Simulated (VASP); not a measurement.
Al3InAs4: single point with PBEsol

Al3InAs4:

```
CELL_PARAMETERS angstrom
11.54322 0.00000 0.00000
0.00000 11.54322 0.00000
0.00000 0.00000 11.54322
ATOMIC_POSITIONS crystal
Al 0.00035 0.99585 0.99899
Al 0.99748 0.00032 0.49930
Al 0.00028 0.50381 0.99974
Al 0.99813 0.49716 0.49953
Al 0.49934 0.99308 0.99717
Al 0.50253 0.99990 0.50180
Al 0.50020 0.50511 0.99696
Al 0.50206 0.50046 0.50237
Al 0.24790 0.25010 0.50570
Al 0.24962 0.75013 0.99600
Al 0.75220 0.25019 0.49855
Al 0.75012 0.75044 0.00399
Al 0.74984 0.75040 0.49658
Al 0.24979 0.00056 0.75024
Al 0.24911 0.50046 0.74967
Al 0.75140 0.99670 0.25136
Al 0.75273 0.50498 0.25198
Al 0.99642 0.24974 0.25329
Al 0.00412 0.24940 0.74608
Al 0.99453 0.74969 0.24758
Al 0.00183 0.74999 0.75069
Al 0.49621 0.24983 0.74553
Al 0.50600 0.75013 0.24763
Al 0.49858 0.74960 0.75136
As 0.11190 0.12590 0.12389
As 0.12532 0.12194 0.62488
As 0.11933 0.63368 0.11891
As 0.11825 0.61745 0.63017
As 0.62459 0.10929 0.12429
As 0.62125 0.13260 0.61826
As 0.62769 0.62372 0.12455
As 0.61962 0.63360 0.61935
As 0.38203 0.38135 0.12003
As 0.37314 0.37761 0.62482
As 0.37912 0.86679 0.11963
As 0.38269 0.88319 0.63378
As 0.88236 0.38489 0.13345
As 0.87969 0.36789 0.62029
As 0.87382 0.87582 0.12484
As 0.88038 0.86739 0.61862
As 0.37451 0.12592 0.38890
As 0.38130 0.11772 0.86856
As 0.38864 0.62784 0.37627
As 0.37300 0.62518 0.87282
As 0.87250 0.12381 0.37494
As 0.88874 0.12615 0.87436
As 0.87620 0.62564 0.37620
As 0.88021 0.63420 0.88233
As 0.12036 0.36812 0.38101
As 0.11769 0.38251 0.86769
As 0.11165 0.87245 0.37434
As 0.12679 0.87570 0.87337
As 0.63609 0.38487 0.38324
As 0.61280 0.37420 0.87306
As 0.62583 0.87609 0.37507
As 0.62191 0.86613 0.87957
In 0.24909 0.25078 0.99535
In 0.25077 0.75176 0.50516
In 0.75224 0.25154 0.00326
In 0.24925 0.99963 0.25013
In 0.24809 0.50396 0.25176
In 0.75056 0.99957 0.74885
In 0.75119 0.50331 0.74926
In 0.50636 0.25084 0.25500
```

| Property | Result |
| --- | --- |
| Program | VASP 6.6.1 |
| Task | single point |
| Functional | PBEsol |
| Potentials or basis | VASP PAW PBE potentials, release 64 (Al, As, In_d) |
| Cutoff | 520 eV |
| k mesh | 1 × 1 × 1, shifted |
| Occupations | fermi-dirac, width 0.05 eV |
| Spin | no spin polarisation |
| Dipole correction | no |
| Further INCAR settings | LREAL = Auto; ALGO = Normal; EDIFF = 1e-06; NBANDS = 206; ISYM = 0 |

```json
{
 "Pressure": "0.2 GPa",
 "Largest force": "0.088 eV/Å",
 "Band gap on the k mesh": "1.82 eV"
}
```

Forces on the atoms (eV/Å):
```
Al  -0.011  0.007  0.013
Al   0.017  0.012  0.012
Al   0.015  0.001  0.002
Al   0.005  0.010  0.014
Al  -0.006 -0.001  0.004
Al   0.014  0.018 -0.011
Al   0.022  0.007  0.006
Al  -0.008  0.020  0.011
Al   0.017  0.021 -0.001
Al   0.019 -0.010  0.003
Al   0.020 -0.017  0.007
Al   0.006  0.017  0.011
Al   0.014 -0.008  0.004
Al   0.004  0.007 -0.001
Al   0.016  0.010  0.006
Al   0.002  0.023  0.001
Al   0.006  0.023  0.008
Al   0.014 -0.013  0.010
Al  -0.006  0.025  0.000
Al  -0.002 -0.003  0.007
Al   0.016  0.021 -0.002
Al  -0.012 -0.001  0.011
Al   0.003  0.022  0.017
Al   0.013 -0.016  0.017
As   0.015  0.034  0.045
As  -0.019 -0.026 -0.015
As   0.009  0.025  0.006
As   0.003 -0.001  0.029
As   0.044  0.028  0.044
As   0.010  0.027  0.007
As  -0.007 -0.017 -0.024
As   0.001  0.034  0.015
As   0.002  0.005 -0.006
As  -0.011 -0.009 -0.012
As   0.028  0.000  0.014
As  -0.062 -0.043 -0.046
As  -0.047 -0.032 -0.042
As   0.043 -0.015  0.014
As  -0.007 -0.008 -0.018
As   0.020  0.008  0.017
As  -0.029 -0.033  0.001
As   0.018  0.021  0.012
As  -0.001 -0.023 -0.024
As  -0.016  0.000 -0.015
As  -0.022  0.006 -0.011
As   0.002 -0.034 -0.029
As  -0.011 -0.008 -0.016
As  -0.048 -0.047 -0.043
As   0.012 -0.012  0.019
As   0.000  0.028 -0.002
As   0.027  0.042  0.045
As  -0.017 -0.012 -0.023
As  -0.044 -0.047 -0.049
As   0.021  0.042  0.051
As  -0.030 -0.009 -0.019
As   0.013 -0.005  0.019
In  -0.004 -0.027 -0.028
In  -0.027 -0.006 -0.016
In  -0.032  0.011  0.002
In  -0.018 -0.023 -0.007
In   0.013 -0.027 -0.021
In   0.005 -0.012 -0.024
In  -0.011 -0.006  0.004
In   0.003  0.002 -0.006
```

Levels at points of the mesh, in eV from the valence-band top:
| k point | band 165 | band 166 | band 167 | band 168 | band 169 | band 170 | band 171 | band 172 |
| --- | --- | --- | --- | --- | --- | --- | --- | --- |
| (0.25, 0.25, 0.25) | -0.41 | -0.32 | -0.05 | 0.00 | 1.83 | 1.88 | 1.89 | 1.93 |

Wall time 3.4 min on 1 × NVIDIA H100 80GB with 1 thread of AMD EPYC 7R13 Processor (Zen 3), with other jobs on the host, peak memory 2.4 GiB.

Caveat: the PAW data sets were made with another functional, which shifts forces and pressure a little; spin-orbit coupling is left out, which moves the levels of the heavy elements; a shifted mesh leaves out Γ, where band edges can lie. A k mesh can miss the band edges.
